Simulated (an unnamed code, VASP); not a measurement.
**Two plane-wave programs on Al4VN5**

```
CELL_PARAMETERS angstrom
2.03269 2.03248 4.06035
-2.03228 -2.03229 4.06005
6.19543 -4.16261 2.03032
ATOMIC_POSITIONS crystal
N 0.95015 0.74914 0.60112
N 0.84584 0.24914 0.80976
N 0.34214 0.74916 0.81715
N 0.75117 0.74915 0.99907
N 0.14915 0.74914 0.20318
N 0.05449 0.24913 0.39248
N 0.55821 0.74915 0.38510
N 0.45015 0.24915 0.60114
N 0.25076 0.24917 0.99990
N 0.64955 0.24914 0.20236
Al 0.09131 0.49179 0.80418
Al 0.60602 0.00645 0.80418
Al 0.99766 0.99951 0.00335
Al 0.39984 0.99952 0.19889
Al 0.29435 0.49180 0.39803
Al 0.80904 0.00645 0.39807
Al 0.50053 0.49873 0.00333
Al 0.90272 0.49873 0.19890
V 0.23151 0.96763 0.60113
V 0.66883 0.53067 0.60112
```

Alike in both runs: functional PBE; k mesh 5 × 5 × 3; occupations gaussian, width 0.1 eV; no spin polarisation.

The unnamed code relaxed the structure, and its values are those at the end. VASP's run is a single point on that final structure, the one shown.

```csv
,VASP,unnamed code
version,VASP 6.6.1,unnamed code
potentials or method,"VASP PAW PBE potentials, release 64 (N, Al, V_sv)","scalar-relativistic, plane waves, PAW"
plane-wave cutoff (eV),520,420
valence electrons in the cell,100,100
```

|  | VASP | unnamed code | unnamed code less VASP |
| --- | --- | --- | --- |
| gap on the k mesh at the Fermi level (eV) | none | none | - |
| pressure (GPa) | 0.0 | 0.1 | +0.06 |
| rms of the force components (eV/Å) | 0.019 | 0.007 | -0.0114 |

A gap of «none» marks a metal or a gap that the smearing closes. The functional is the same, so the differences come from potentials, cutoffs and numerics.

Run times:

- unnamed code: 78 s of wall time on 4 threads of an Intel Xeon at 2.5 GHz (Skylake/Cascade Lake), started by `dft run input.yaml --threads 4 --pin off --max-ram 9216MiB --backend cpu --events-out ev --progress --plain --runs-dir out`.

Each time is that of a single run on a host shared with other jobs, which can slow it. The unnamed code's time covers its whole relaxation, of 3 steps. The unnamed code was a development build.
